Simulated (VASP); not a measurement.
# ZrS2 in VASP: a series of runs

ZrS2 is run at these levels: PBE+D3(BJ); tasks: single point.

Program: VASP 6.6.1. These are calculated values, not measurements. Logs are shortened: lines on timing, memory, paths and dates and some standing lists are left out, and cuts for length are marked.

## Step 1: The cell of the first run

The cell holds a slab with vacuum, 6 atoms: a = 3.649 Å, b = 3.649 Å, c = 23.334 Å, α = 90.00°, β = 90.00°, γ = 120.00°.

## Step 2: Single point, PBE+D3(BJ) (layers slid over each other)

Contents of INCAR:

```
SYSTEM = ZrS2
PREC     = Accurate       ! precision mode
ENCUT    = 400            ! plane-wave cutoff, eV
EDIFF    = 1E-6           ! SCF threshold, eV
ISMEAR   = 0              ! smearing method
SIGMA    = 0.05           ! smearing width, eV
LREAL    = .FALSE.        ! projectors in reciprocal space
LASPH    = .TRUE.         ! aspherical terms in the spheres
NELM     = 120            ! most SCF steps
ALGO     = Normal         ! electronic algorithm
ISIF     = 2              ! what is computed and relaxed
LWAVE    = .FALSE.        ! write WAVECAR
LCHARG   = .TRUE.         ! write CHGCAR
LDIPOL   = .TRUE.       
IDIPOL   = 3            
DIPOL    = 0.5 0.5 0.419
GGA      = PE             ! functional
IVDW     = 12             ! dispersion correction
LELF     = .TRUE.         ! ELF
LVHAR    = .TRUE.       
LVACPOTAV= .TRUE.       
NBANDS   = 33             ! bands
GGA_COMPAT= .FALSE.      
NELMDL   = -8
```

Contents of KPOINTS:

```
regular mesh
0
G
  9 9 1
  0 0 0
```

Contents of POSCAR:

```
ZrS2
1.0
    3.6488385572      0.0000000000      0.0000000000
   -1.8244192786      3.1599868848      0.0000000000
    0.0000000000      0.0000000000     23.3343004398
S Zr
4 2
Direct
    0.6666666667      0.3333333333      0.1928491498
    0.3333333333      0.6666666667      0.3178646919
    0.6666666667      0.3333333333      0.5209991296
    0.3333333333      0.6666666667      0.6460146718
    0.0000000000      0.0000000000      0.2553569208
    0.0000000000      0.0000000000      0.5835069007
```

Potentials or basis: VASP PAW PBE potentials, release 64 (S, Zr_sv).

Command:

```sh
> cat potpaw_PBE.64/S/POTCAR potpaw_PBE.64/Zr_sv/POTCAR > POTCAR
> mpirun -np 1 vasp_std > vasp.out
```

OUTCAR:

```text
SYSTEM = ZrS2
   PREC = Accurate
   ENCUT = 400
   EDIFF = 1E-6
   ISMEAR = 0
   LREAL = .FALSE.
   LASPH = .TRUE.
   NELM = 120
   ISIF = 2
   GGA = PE
   IVDW = 12
   NELMDL = -8
 IVDW          = 12

 ion  position               nearest neighbor table
   1  0.667  0.333  0.193-   5 2.56   5 2.56   5 2.56
   2  0.333  0.667  0.318-   5 2.56   5 2.56   5 2.56
   3  0.667  0.333  0.521-   6 2.56   6 2.56   6 2.56
   4  0.333  0.667  0.646-   6 2.56   6 2.56   6 2.56
   5  0.000  0.000  0.255-   1 2.56   1 2.56   1 2.56   2 2.56   2 2.56   2 2.56
   6  0.000  0.000  0.584-   3 2.56   4 2.56   4 2.56   3 2.56   3 2.56   4 2.56

  LATTYP: Found a hexagonal cell.
 ALAT       =     3.6488385572
 C/A-ratio  =     6.3949939341

  Lattice vectors:

 A1 = (   3.6488385572,   0.0000000000,   0.0000000000)
 A2 = (  -1.8244192786,   3.1599868848,   0.0000000000)
 A3 = (   0.0000000000,   0.0000000000,  23.3343004398)

Analysis of symmetry for initial positions (statically):
=====================================================================
 Subroutine PRICEL returns:
 Original cell was already a primitive cell.

 Routine SETGRP: Setting up the symmetry group for a
 hexagonal supercell.

 Subroutine GETGRP returns: Found 12 space group operations
 (whereof  6 operations were pure point group operations)
 out of a pool of 24 trial point group operations.

The static configuration has the point symmetry C_3v.
 The point group associated with its full space group is D_3d.

Analysis of symmetry for dynamics (positions and initial velocities):
=====================================================================
 Subroutine PRICEL returns:
 Original cell was already a primitive cell.

 Routine SETGRP: Setting up the symmetry group for a
 hexagonal supercell.

 Subroutine GETGRP returns: Found 12 space group operations
 (whereof  6 operations were pure point group operations)
 out of a pool of 24 trial point group operations.

The dynamic configuration has the point symmetry C_3v.
 The point group associated with its full space group is D_3d.

 Subroutine INISYM returns: Found 12 space group operations
 (whereof  6 operations are pure point group operations),
 and found     1 'primitive' translations

----------------------------------------------------------------------------------------

                                     Primitive cell

  volume of cell :     269.0511

  direct lattice vectors                    reciprocal lattice vectors
     3.648838557  0.000000000  0.000000000     0.274059810  0.158228505  0.000000000
    -1.824419279  3.159986885  0.000000000     0.000000000  0.316457010  0.000000000
     0.000000000  0.000000000 23.334300440     0.000000000  0.000000000  0.042855367

  length of vectors
     3.648838557  3.648838557 23.334300440     0.316457010  0.316457010  0.042855367

  position of ions in fractional coordinates (direct lattice)
     0.666666667  0.333333333  0.192849150
     0.333333333  0.666666667  0.317864692
     0.666666667  0.333333333  0.520999130
     0.333333333  0.666666667  0.646014672
     0.000000000  0.000000000  0.255356921
     0.000000000  0.000000000  0.583506901

  ion indices of the primitive-cell ions
   primitive index   ion index
                 1           1
                 2           2
                 3           3
                 4           4
                 5           5
                 6           6

----------------------------------------------------------------------------------------

 KPOINTS: regular mesh

Automatic generation of k-mesh.
 Grid dimensions read from file:
 generate k-points for:    9    9    1

 Generating k-lattice:

  Cartesian coordinates                     Fractional coordinates (reciprocal lattice)
     0.030451090  0.017580945  0.000000000     0.111111111  0.000000000  0.000000000
     0.000000000  0.035161890  0.000000000     0.000000000  0.111111111  0.000000000
     0.000000000  0.000000000  0.042855367     0.000000000  0.000000000  1.000000000

  Length of vectors
     0.035161890  0.035161890  0.042855367

  Shift w.r.t. Gamma in fractional coordinates (k-lattice)
     0.000000000  0.000000000  0.000000000

 Subroutine IBZKPT returns following result:
 ===========================================

 Found     12 irreducible k-points:

 Following reciprocal coordinates:
            Coordinates               Weight
  0.000000  0.000000  0.000000      1.000000
  0.111111 -0.000000  0.000000      6.000000
  0.222222 -0.000000  0.000000      6.000000
  0.333333  0.000000  0.000000      6.000000
  0.444444 -0.000000  0.000000      6.000000
  0.111111  0.111111  0.000000      6.000000
  0.222222  0.111111  0.000000     12.000000
  0.333333  0.111111  0.000000     12.000000
  0.444444  0.111111  0.000000      6.000000
  0.222222  0.222222  0.000000      6.000000
  0.333333  0.222222  0.000000     12.000000
  0.333333  0.333333  0.000000      2.000000
   k-points           NKPTS =     12   k-points in BZ     NKDIM =     12   number of bands    NBANDS=     33
   number of dos      NEDOS =    301   number of ions     NIONS =      6
   total plane-waves  NPLWV =  92160
   dimension x,y,z NGX =    24 NGY =   24 NGZ =  160
   dimension x,y,z NGXF=    48 NGYF=   48 NGZF=  320
   ions per type =               4   2
   NGX,Y,Z   is equivalent  to a cutoff of  10.93, 10.93, 11.40 a.u.
   NGXF,Y,Z  is equivalent  to a cutoff of  21.87, 21.87, 22.80 a.u.
 SYSTEM =  ZrS2
   PREC   = accura    normal or accurate (medium, high low for compatibility)
   ISTART =      0    job   : 0-new  1-cont  2-samecut
   ICHARG =      2    charge: 1-file 2-atom 10-const
   ISPIN  =      1    spin polarized calculation?
   LNONCOLLINEAR =      F non collinear calculations
   LSORBIT =      F    spin-orbit coupling
   LASPH  =      T    aspherical Exc in radial PAW
   ENCUT  =  400.0 eV  29.40 Ry    5.42 a.u.   5.95  5.95 38.05*2*pi/ulx,y,z
   NELM   =    120;   NELMIN=  2; NELMDL= -8     # of ELM steps
   EDIFF  = 0.1E-05   stopping-criterion for ELM
   LREAL  =      F    real-space projection
[... 7 lines left out ...]
   TEBEG  =    0.0;   TEEND  =   0.0 temperature during run
   PSTRESS=    0.0 pullay stress
   NELECT =      48.0000    total number of electrons
   NUPDOWN=      -1.0000    fix difference up-down
   EMIN   =  10.00;   EMAX   =-10.00  energy-range for DOS
   EFERMI =   0.00;   METHOD = LEGACY
   ISMEAR =     0;   SIGMA  =   0.05  broadening in eV -4-tet -1-fermi 0-gaus
   EFERMI_NEDOS =   21; number of points for ismear=-14 and -15
   IALGO  =     38    algorithm
   IMIX   =      4    mixing-type and parameters
     AMIX     =   0.40;   BMIX     =  1.00
     AMIX_MAG =   1.60;   BMIX_MAG =  1.00
  volume/ion in A,a.u.               =      44.84       302.61
  Fermi-wavevector in a.u.,A,eV,Ry     =   0.921603  1.741576 11.556126  0.849351
  Thomas-Fermi vector in A             =   2.047037
   LORBIT       =      0    0 simple, 1 ext, 2 COOP (PROOUT), +10 PAW based schemes
   GGA     = PE    functional components
   LHFCALC =     F    Hartree Fock is set to
   AEXX    =    0.0000 exact exchange contribution
   IVDW    =    12    specifies the selected vdW correction
   LEPSILON=     F    determine dielectric tensor
   LRPA    =     F    only Hartree local field effects (RPA)
 non-spin polarized calculation
 Gauss-broadening in eV      SIGMA  =   0.05
  energy-cutoff  :      400.00
  volume of cell :      269.05
 maximum number of plane-waves:      4938
 NGX is ok and might be reduce to    24

 dipolmoment           0.000000      0.000000      0.000016 electrons x Angstroem

 number of electron      48.0000012 magnetization

 dipolmoment           0.000000      0.000000     -0.000001 electrons x Angstroem

 Free energy of the ion-electron system (eV)
  ---------------------------------------------------
  ext. energy  EPLUGINS =         0.00000000
  ---------------------------------------------------
  free energy    TOTEN  =       -42.85664937 eV

  energy without entropy =      -42.85664937  energy(sigma->0) =      -42.85664937

 E-fermi :  -0.5215     XC(G=0):  -5.4401

 val. band max:       -0.8687604303   @ k =   0.0000   0.0000   0.0000
 cond. band min:       0.2445263944   @ k =   0.4444  -0.0000   0.0000
 fundamental gap:      1.1132868247
 Fermi energy:        -0.5215105324

 k-point     1 :       0.0000    0.0000    0.0000
  band No.  band energies     occupation
      1     -49.7276      2.00000
      2     -49.7275      2.00000
      3     -27.7952      2.00000
      4     -27.7951      2.00000
      5     -27.6354      2.00000
      6     -27.6354      2.00000
[... 25 lines left out ...]
     32       4.3648      0.00000
     33       4.3877      0.00000

 k-point     2 :       0.1111   -0.0000    0.0000
  band No.  band energies     occupation
      1     -49.7252      2.00000
      2     -49.7252      2.00000
      3     -27.7881      2.00000
      4     -27.7881      2.00000
      5     -27.6683      2.00000
      6     -27.6683      2.00000
[... 25 lines left out ...]
     32       3.8690      0.00000
     33       4.2943      0.00000

 k-point     3 :       0.2222   -0.0000    0.0000
  band No.  band energies     occupation
      1     -49.7192      2.00000
      2     -49.7192      2.00000
      3     -27.7711      2.00000
      4     -27.7711      2.00000
      5     -27.7494      2.00000
      6     -27.7494      2.00000
[... 25 lines left out ...]
     32       3.7101      0.00000
     33       4.2746      0.00000

 k-point     4 :       0.3333    0.0000    0.0000
  band No.  band energies     occupation
      1     -49.7123      2.00000
      2     -49.7123      2.00000
      3     -27.8428      2.00000
      4     -27.8428      2.00000
      5     -27.7486      2.00000
      6     -27.7486      2.00000
[... 25 lines left out ...]
     32       4.4578      0.00000
     33       4.4891      0.00000

 k-point     5 :       0.4444   -0.0000    0.0000
  band No.  band energies     occupation
      1     -49.7079      2.00000
      2     -49.7079      2.00000
      3     -27.9014      2.00000
      4     -27.9014      2.00000
      5     -27.7351      2.00000
      6     -27.7351      2.00000
[... 172 lines left out ...]
 k-point    10 :       0.2222    0.2222    0.0000
  band No.  band energies     occupation
      1     -49.7093      2.00000
      2     -49.7093      2.00000
      3     -27.8457      2.00000
      4     -27.8457      2.00000
      5     -27.7428      2.00000
      6     -27.7428      2.00000
[... 25 lines left out ...]
     32       3.8223      0.00000
     33       4.9355      0.00000

 k-point    11 :       0.3333    0.2222    0.0000
  band No.  band energies     occupation
      1     -49.7059      2.00000
      2     -49.7059      2.00000
      3     -27.8657      2.00000
      4     -27.8657      2.00000
      5     -27.7625      2.00000
      6     -27.7625      2.00000
[... 25 lines left out ...]
     32       4.0976      0.00000
     33       5.1136      0.00000

 k-point    12 :       0.3333    0.3333    0.0000
  band No.  band energies     occupation
      1     -49.7047      2.00000
      2     -49.7047      2.00000
      3     -27.8237      2.00000
      4     -27.8237      2.00000
      5     -27.8237      2.00000
      6     -27.8237      2.00000
[... 25 lines left out ...]
     32       4.4764      0.00000
     33       4.5222      0.00000

------------------------ aborting loop because EDIFF is reached ----------------------------------------

 Edisp (eV)   -1.56356

 E8    (eV) :    -0.6896

  FORCE on cell =-STRESS in cart. coord.  units (eV):
  Direction    XX          YY          ZZ          XY          YZ          ZX
  --------------------------------------------------------------------------------------
  -------------------------------------------------------------------------------------
  Total      -0.16994    -0.16994    -0.43923     0.00000     0.00000    -0.00000
  in kB      -1.01196    -1.01196    -2.61556     0.00000     0.00000    -0.00000
  external pressure =       -1.55 kB  Pullay stress =        0.00 kB

 VOLUME and BASIS-vectors are now :
 -----------------------------------------------------------------------------
  energy-cutoff  :      400.00
  volume of cell :      269.05
      direct lattice vectors                 reciprocal lattice vectors
     3.648838557  0.000000000  0.000000000     0.274059810  0.158228505  0.000000000
    -1.824419279  3.159986885  0.000000000     0.000000000  0.316457010  0.000000000
     0.000000000  0.000000000 23.334300440     0.000000000  0.000000000  0.042855367

 POSITION                                       TOTAL-FORCE (eV/Angst)
 -----------------------------------------------------------------------------------
      1.82442      1.05333      4.50000        -0.000000      0.000000     -0.005143
     -0.00000      2.10666      7.41715        -0.000000     -0.000000      0.045371
      1.82442      1.05333     12.15715        -0.000000      0.000000     -0.045371
     -0.00000      2.10666     15.07430         0.000000     -0.000000      0.005143
      0.00000      0.00000      5.95858         0.000000     -0.000000      0.021498
      0.00000      0.00000     13.61573        -0.000000      0.000000     -0.021498
 -----------------------------------------------------------------------------------
    total drift:                               -0.000000     -0.000000     -0.000045

  FREE ENERGIE OF THE ION-ELECTRON SYSTEM (eV)
  ---------------------------------------------------
  free  energy   TOTEN  =       -44.4202064049 eV

  energy  without entropy=      -44.4202064049  energy(sigma->0) =      -44.42020640

 vacuum level on the upper side and lower side of the slab         5.522         5.522
```

It took 2.8 min on 1 thread of Intel Xeon 8481C, shared host; peak memory 0.32 GiB.

What came out:

```yaml
Free_energy: -44.4202 eV
Largest_force: 0.045 eV/Å
Band_gap_on_the_k_mesh: 1.11 eV (least direct gap 1.68 eV)
Dispersion_energy_per_atom: -0.261 eV
```

Forces on the atoms (eV/Å):
```
S    0.000  0.000 -0.005
S    0.000  0.000  0.045
S    0.000  0.000 -0.045
S    0.000  0.000  0.005
Zr   0.000  0.000  0.021
Zr   0.000  0.000 -0.021
```

Caveat: the cell differs from its parent crystal (layers slid over each other).

(Continued in part 2 of 2.)
